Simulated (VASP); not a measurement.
# In4Hg3 in VASP: single point with PBE

Aim: the single point of In4Hg3 with PBE.

All numbers are computed with VASP 6.6.1; they aren't measurements. Logs are shortened: lines on timing, memory, paths and dates and some standing lists are left out, and cuts for length are marked.

**1. The cell of the first run**

The cell holds a slab with vacuum, 7 atoms: a = 3.572 Å, b = 3.572 Å, c = 31.168 Å, α = 90.00°, β = 90.00°, γ = 120.00°.

**2. Single point, PBE**

File INCAR:

```
ALGO = Normal
DIPOL = 0.5 0.5 0.509
EDIFF = 1E-6
ENCUT = 400
GGA = PE
GGA_COMPAT = False
IDIPOL = 3
ISIF = 2
ISMEAR = 0
LASPH = True
LCHARG = False
LDIPOL = True
LREAL = False
LWAVE = False
NBANDS = 53
NELM = 120
NELMDL = -8
PREC = Accurate
SIGMA = 0.1
```

File KPOINTS:

```
k-points
0
Gamma
  18 18 1
```

File POSCAR:

```
In4Hg3
1.0
    3.5720031400      0.0000000000      0.0000000000
   -1.7860015700      3.0934454600      0.0000000000
    0.0000000000      0.0000000000     31.1679901777
In Hg
4 3
Direct
    0.3333333334      0.6666666668      0.2887577912
    0.0000000000      0.0000000000      0.4295859304
    0.6666666666      0.3333333334      0.5813283501
    0.3333333334      0.6666666668      0.7381913038
    0.6666666666      0.3333333334      0.3591718608
    0.3333333334      0.6666666668      0.5054956447
    0.0000000000      0.0000000000      0.6591181198
```

Potentials or basis: VASP PAW PBE potentials, release 64 (In_d, Hg).

Command:

```
$ cat potpaw_PBE.64/In_d/POTCAR potpaw_PBE.64/Hg/POTCAR > POTCAR
$ mpirun -np 1 vasp_std > vasp.out
```

OUTCAR:

```text
EDIFF = 1E-6
   ENCUT = 400
   GGA = PE
   ISIF = 2
   ISMEAR = 0
   LASPH = True
   LREAL = False
   NELM = 120
   NELMDL = -8
   PREC = Accurate

 ion  position               nearest neighbor table
   1  0.333  0.667  0.289-   5 3.01   5 3.01   5 3.01
   2  0.000  0.000  0.430-   5 3.01   5 3.01   5 3.01   6 3.14   6 3.14   6 3.14
   3  0.667  0.333  0.581-   6 3.14   6 3.14   6 3.14   7 3.18   7 3.18   7 3.18
   4  0.333  0.667  0.738-   7 3.21   7 3.21   7 3.21
   5  0.667  0.333  0.359-   1 3.01   2 3.01   1 3.01   2 3.01   1 3.01   2 3.01
   6  0.333  0.667  0.505-   3 3.14   3 3.14   3 3.14   2 3.14   2 3.14   2 3.14
   7  0.000  0.000  0.659-   3 3.18   3 3.18   3 3.18   4 3.21   4 3.21   4 3.21

  LATTYP: Found a hexagonal cell.
 ALAT       =     3.5720031400
 C/A-ratio  =     8.7256334768

  Lattice vectors:

 A1 = (   3.5720031400,   0.0000000000,   0.0000000000)
 A2 = (  -1.7860015700,   3.0934454600,   0.0000000000)
 A3 = (   0.0000000000,   0.0000000000,  31.1679901777)

Analysis of symmetry for initial positions (statically):
=====================================================================
 Subroutine PRICEL returns:
 Original cell was already a primitive cell.

 Routine SETGRP: Setting up the symmetry group for a
 hexagonal supercell.

 Subroutine GETGRP returns: Found  6 space group operations
 (whereof  6 operations were pure point group operations)
 out of a pool of 24 trial point group operations.

The static configuration has the point symmetry C_3v.

Analysis of symmetry for dynamics (positions and initial velocities):
=====================================================================
 Subroutine PRICEL returns:
 Original cell was already a primitive cell.

 Routine SETGRP: Setting up the symmetry group for a
 hexagonal supercell.

 Subroutine GETGRP returns: Found  6 space group operations
 (whereof  6 operations were pure point group operations)
 out of a pool of 24 trial point group operations.

The dynamic configuration has the point symmetry C_3v.

 Subroutine INISYM returns: Found  6 space group operations
 (whereof  6 operations are pure point group operations),
 and found     1 'primitive' translations

----------------------------------------------------------------------------------------

                                     Primitive cell

  volume of cell :     344.4000

  direct lattice vectors                    reciprocal lattice vectors
     3.572003140  0.000000000  0.000000000     0.279954961  0.161632072  0.000000000
    -1.786001570  3.093445460  0.000000000     0.000000000  0.323264144  0.000000000
     0.000000000  0.000000000 31.167990178     0.000000000  0.000000000  0.032084199

  length of vectors
     3.572003140  3.572003139 31.167990178     0.323264144  0.323264144  0.032084199

  position of ions in fractional coordinates (direct lattice)
     0.333333333  0.666666667  0.288757791
     0.000000000  0.000000000  0.429585930
     0.666666667  0.333333333  0.581328350
     0.333333333  0.666666667  0.738191304
     0.666666667  0.333333333  0.359171861
     0.333333333  0.666666667  0.505495645
     0.000000000  0.000000000  0.659118120

  ion indices of the primitive-cell ions
   primitive index   ion index
                 1           1
                 2           2
                 3           3
                 4           4
                 5           5
                 6           6
                 7           7

----------------------------------------------------------------------------------------

 KPOINTS: k-points

Automatic generation of k-mesh.
 Grid dimensions read from file:
 generate k-points for:   18   18    1

 Generating k-lattice:

  Cartesian coordinates                     Fractional coordinates (reciprocal lattice)
     0.015553053  0.008979560  0.000000000     0.055555556 -0.000000000  0.000000000
     0.000000000  0.017959119  0.000000000     0.000000000  0.055555556  0.000000000
     0.000000000  0.000000000  0.032084199     0.000000000  0.000000000  1.000000000

  Length of vectors
     0.017959119  0.017959119  0.032084199

  Shift w.r.t. Gamma in fractional coordinates (k-lattice)
     0.000000000  0.000000000  0.000000000

 Subroutine IBZKPT returns following result:
 ===========================================

 Found     37 irreducible k-points:

 Following reciprocal coordinates:
            Coordinates               Weight
  0.000000  0.000000  0.000000      1.000000
  0.055556  0.000000  0.000000      6.000000
  0.111111  0.000000  0.000000      6.000000
  0.166667  0.000000  0.000000      6.000000
  0.222222  0.000000  0.000000      6.000000
  0.277778  0.000000  0.000000      6.000000
[... 16 lines left out ...]
  0.333333  0.111111  0.000000     12.000000
  0.388889  0.111111  0.000000     12.000000
 [... further k-points ...]
   k-points           NKPTS =     37   k-points in BZ     NKDIM =     37   number of bands    NBANDS=     53
   number of dos      NEDOS =    301   number of ions     NIONS =      7
   total plane-waves  NPLWV = 120960
   dimension x,y,z NGX =    24 NGY =   24 NGZ =  210
   dimension x,y,z NGXF=    48 NGYF=   48 NGZF=  420
   ions per type =               4   3
   NGX,Y,Z   is equivalent  to a cutoff of  11.17, 11.17, 11.20 a.u.
   NGXF,Y,Z  is equivalent  to a cutoff of  22.34, 22.34, 22.40 a.u.
 SYSTEM =  unknown system
   PREC   = accura    normal or accurate (medium, high low for compatibility)
   ISTART =      0    job   : 0-new  1-cont  2-samecut
   ICHARG =      2    charge: 1-file 2-atom 10-const
   ISPIN  =      1    spin polarized calculation?
   LNONCOLLINEAR =      F non collinear calculations
   LSORBIT =      F    spin-orbit coupling
   LASPH  =      T    aspherical Exc in radial PAW
   ENCUT  =  400.0 eV  29.40 Ry    5.42 a.u.   5.83  5.83 50.83*2*pi/ulx,y,z
   NELM   =    120;   NELMIN=  2; NELMDL= -8     # of ELM steps
   EDIFF  = 0.1E-05   stopping-criterion for ELM
   LREAL  =      F    real-space projection
   EDIFFG = 0.1E-04   stopping-criterion for IOM
   NSW    =      0    number of steps for IOM
   IBRION =     -1    ionic relax: 0-MD 1-quasi-New 2-CG
   NFREE  =      0    steps in history (QN), initial steepest desc. (CG)
   ISIF   =      2    stress and relaxation
   ISYM   =      2    0-nonsym 1-usesym 2-fastsym
   POTIM  = 0.5000    time-step for ionic-motion
   TEBEG  =    0.0;   TEEND  =   0.0 temperature during run
   PSTRESS=    0.0 pullay stress
   NELECT =      88.0000    total number of electrons
   NUPDOWN=      -1.0000    fix difference up-down
   EMIN   =  10.00;   EMAX   =-10.00  energy-range for DOS
   EFERMI =   0.00;   METHOD = LEGACY
   ISMEAR =     0;   SIGMA  =   0.10  broadening in eV -4-tet -1-fermi 0-gaus
   EFERMI_NEDOS =   21; number of points for ismear=-14 and -15
   IALGO  =     38    algorithm
   IMIX   =      4    mixing-type and parameters
     AMIX     =   0.40;   BMIX     =  1.00
     AMIX_MAG =   1.60;   BMIX_MAG =  1.00
  volume/ion in A,a.u.               =      49.20       332.02
  Fermi-wavevector in a.u.,A,eV,Ry     =   1.038838  1.963120 14.683208  1.079185
  Thomas-Fermi vector in A             =   2.173341
   LORBIT       =      0    0 simple, 1 ext, 2 COOP (PROOUT), +10 PAW based schemes
   GGA     = PE    functional components
   LHFCALC =     F    Hartree Fock is set to
   AEXX    =    0.0000 exact exchange contribution
   IVDW    =     0    specifies the selected vdW correction
   LEPSILON=     F    determine dielectric tensor
   LRPA    =     F    only Hartree local field effects (RPA)
 non-spin polarized calculation
 Gauss-broadening in eV      SIGMA  =   0.10
  energy-cutoff  :      400.00
  volume of cell :      344.40
 maximum number of plane-waves:      6302
 NGX is ok and might be reduce to    24
   NGX = 11   NGY = 11   NGZ =101

 dipolmoment           0.000000      0.000000      0.001595 electrons x Angstroem

 number of electron      87.9999946 magnetization

 dipolmoment           0.000000      0.000000     -0.013046 electrons x Angstroem

 Free energy of the ion-electron system (eV)
  ---------------------------------------------------
  ext. energy  EPLUGINS =         0.00000000
  ---------------------------------------------------
  free energy    TOTEN  =       -10.26014929 eV

  energy without entropy =      -10.24174082  energy(sigma->0) =      -10.25094505

 E-fermi :   1.0335     XC(G=0):  -5.9685

 val. band max:        1.0313027911   @ k =   0.3333   0.2778   0.0000
 cond. band min:       1.0820638566   @ k =   0.3333   0.0000   0.0000
 fundamental gap:      0.0507610655
 Fermi energy:         1.0334859794

 k-point     1 :       0.0000    0.0000    0.0000
  band No.  band energies     occupation
      1     -13.6688      2.00000
      2     -13.6609      2.00000
      3     -13.6609      2.00000
      4     -13.6181      2.00000
      5     -13.6025      2.00000
      6     -13.6025      2.00000
[... 45 lines left out ...]
     52       7.9141      0.00000
     53       8.2876      0.00000

 k-point     2 :       0.0556    0.0000    0.0000
  band No.  band energies     occupation
      1     -13.6668      2.00000
      2     -13.6611      2.00000
      3     -13.6559      2.00000
      4     -13.6154      2.00000
      5     -13.6033      2.00000
      6     -13.5975      2.00000
[... 45 lines left out ...]
     52       7.6602      0.00000
     53       7.7055      0.00000

 k-point     3 :       0.1111    0.0000    0.0000
  band No.  band energies     occupation
      1     -13.6711      2.00000
      2     -13.6514      2.00000
      3     -13.6415      2.00000
      4     -13.6151      2.00000
      5     -13.5982      2.00000
      6     -13.5869      2.00000
[... 45 lines left out ...]
     52       7.0171      0.00000
     53       7.1850      0.00000
[... 1065 lines left out ...]
 k-point    23 :       0.3333    0.1111    0.0000
  band No.  band energies     occupation
      1     -13.7118      2.00000
      2     -13.6577      2.00000
      3     -13.6480      2.00000
      4     -13.5997      2.00000
      5     -13.5969      2.00000
      6     -13.5941      2.00000
[... 45 lines left out ...]
     52       4.5178      0.00000
     53       4.6328      0.00000

 k-point    24 :       0.3889    0.1111    0.0000
  band No.  band energies     occupation
      1     -13.7183      2.00000
      2     -13.6650      2.00000
      3     -13.6539      2.00000
      4     -13.6057      2.00000
      5     -13.6020      2.00000
      6     -13.5981      2.00000
[... 45 lines left out ...]
     52       4.3943      0.00000
     53       4.4691      0.00000

 [... further k-points ...]

------------------------ aborting loop because EDIFF is reached ----------------------------------------

 vacuum level on the upper side and lower side of the slab       (xc-potential included)        -0.257        -0.063

  FORCE on cell =-STRESS in cart. coord.  units (eV):
  Direction    XX          YY          ZZ          XY          YZ          ZX
  --------------------------------------------------------------------------------------
  -------------------------------------------------------------------------------------
  Total        0.3390828      0.3390828      2.2594236      0.0000000      0.0000000      0.0000000
  in kB        1.5774413      1.5774413     10.5110271      0.0000000      0.0000000      0.0000000
  external PRESSURE =       4.5553032 kB  Pullay stress =       0.0000000 kB

 VOLUME and BASIS-vectors are now :
 -----------------------------------------------------------------------------
  energy-cutoff  :      400.00
  volume of cell :      344.40
      direct lattice vectors                 reciprocal lattice vectors
     3.572003140  0.000000000  0.000000000     0.279954961  0.161632072  0.000000000
    -1.786001570  3.093445460  0.000000000     0.000000000  0.323264144  0.000000000
     0.000000000  0.000000000 31.167990178     0.000000000  0.000000000  0.032084199

 POSITION                                       TOTAL-FORCE (eV/Angst)
 -----------------------------------------------------------------------------------
      0.00000      2.06230      9.00000         0.000000     -0.000000     -0.543187
      0.00000      0.00000     13.38933        -0.000000     -0.000000      0.442982
      1.78600      1.03115     18.11884         0.000000     -0.000000      0.010515
      0.00000      2.06230     23.00794        -0.000000     -0.000000     -0.011896
      1.78600      1.03115     11.19467         0.000000     -0.000000      0.073772
      0.00000      2.06230     15.75528         0.000000      0.000000     -0.003039
      0.00000      0.00000     20.54339        -0.000000     -0.000000      0.030853
 -----------------------------------------------------------------------------------
    total drift:                                0.000000     -0.000001     -0.002390

  FREE ENERGIE OF THE ION-ELECTRON SYSTEM (eV)
  ---------------------------------------------------
  free  energy   TOTEN  =       -10.2601492861 eV

  energy  without entropy=      -10.2417408174  energy(sigma->0) =      -10.25094505

 vacuum level on the upper side and lower side of the slab         4.667         4.865
```

Wall time 27 min (1 thread of Intel Xeon 8259CL, shared host); peak memory 0.58 GiB.

What came out:

```
Free energy            : -10.2601 eV
Largest force          : 0.543 eV/Å
Band gap on the k mesh : zero (bands 44 and 45 overlap by 2.42 eV)
```

Forces on the atoms (eV/Å):
```
In   0.000  0.000 -0.543
In   0.000  0.000  0.443
In   0.000  0.000  0.011
In   0.000  0.000 -0.012
Hg   0.000  0.000  0.074
Hg   0.000  0.000 -0.003
Hg   0.000  0.000  0.031
```

Caveat: spin-orbit coupling is left out, which moves the levels of the heavy elements.

The gap in the log of VASP goes by the Fermi energy; the results here count the filled bands.